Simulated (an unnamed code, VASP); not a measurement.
## One calculation of In3Se, two programs

Contents of INCAR:

```
SYSTEM = In3Se
  ALGO = Normal
  EDIFF = 1E-6
  ENCUT = 520
  GGA = PE
  ISIF = 2
  ISMEAR = 0
  LASPH = .TRUE.
  LCHARG = .FALSE.
  LREAL = .FALSE.
  LWAVE = .FALSE.
  NBANDS = 30
  NELM = 80
  PREC = Accurate
  SIGMA = 0.1
```

File KPOINTS:

```
k-points
0
G
  6 6 6
  0 0 0
```

Contents of POSCAR:

```
In3Se
1.0
    4.7937309883     -0.0010392344      0.0035528640
   -0.0010392344      4.8027233654     -0.0167690621
    0.0035528640     -0.0167690621      4.7742928897
In Se
3 1
Direct
   -0.0016971394      0.5059387232      0.4904018631
    0.4916757581     -0.0037270354      0.4923255439
    0.4998088013      0.4980509728     -0.0035194149
   -0.0060098120     -0.0035348163     -0.0103759147
```

Input for the unnamed code:

```yaml
crystal:
  lattice:
    - [4.7937309883, -0.0010392344, 0.003552864]
    - [-0.0010392344, 4.8027233654, -0.0167690621]
    - [0.003552864, -0.0167690621, 4.7742928897]
  atoms:
    - { symbol: In, position: [-0.0016971394, 0.5059387232, 0.4904018631] }
    - { symbol: In, position: [0.4916757581, -0.0037270354, 0.4923255439] }
    - { symbol: In, position: [0.4998088013, 0.4980509728, -0.0035194149] }
    - { symbol: Se, position: [-0.006009812, -0.0035348163, -0.0103759147] }
basis:
  ecutwfc: 600
kpoints:
  mp_grid: { grid: [6, 6, 6] }
hamiltonian:
  xc: pbe
scf:
  occupations: { method: gaussian, width: 0.1 }
output:
  forces: true
  stress: true
  eigenvalues: true
```

Change from the starting cell: ecut displaced: 600 eV.

Alike in both runs: task single point; functional PBE; k mesh 6 × 6 × 6; occupations gaussian, width 0.1 eV; no spin polarisation.

|  | VASP | unnamed code |
| --- | --- | --- |
| version | VASP 6.6.1 | unnamed code |
| potentials or method | VASP PAW PBE potentials, release 64 (In_d, Se) | scalar-relativistic, plane waves, PAW |
| plane-wave cutoff (eV) | 520 | 600 |
| valence electrons in the cell | 45 | 55 |

|  | VASP | unnamed code | unnamed code less VASP |
| --- | --- | --- | --- |
| gap on the k mesh at the Fermi level (eV) | none | none | - |
| pressure (GPa) | 0.0 | 0.0 | +0.02 |
| rms of the force components (eV/Å) | 0.034 | 0.034 | 0.0000 |

Atom by atom the forces differ by 0.000 eV/Å (rms over components). A gap of «none» marks a metal or a gap that the smearing closes. With one functional, cell and mesh, what is left measures potentials, basis and numerics. VASP's potentials hold 45 valence electrons a cell and the unnamed code's 55, so a difference there can come from the potentials and not from the codes.

Time and hardware:

|  | unnamed code | VASP |
| --- | --- | --- |
| wall time | 38 s | not given |
| run on | 1 thread | 1 core |
| processor | Intel Xeon Platinum 8488C (Sapphire Rapids) | Intel Xeon Platinum 8488C (Sapphire Rapids) |
| launch command | `dft run input.yaml --threads 1 --pin off --max-ram 2560MiB --backend cpu --events-out ev --progress --plain --runs-dir out` | `mpirun -np 1 vasp_std > vasp.out` |

Each run was timed once on a host shared with other jobs, which can slow it. A time includes anything else that the run computed. The unnamed code was a development build.
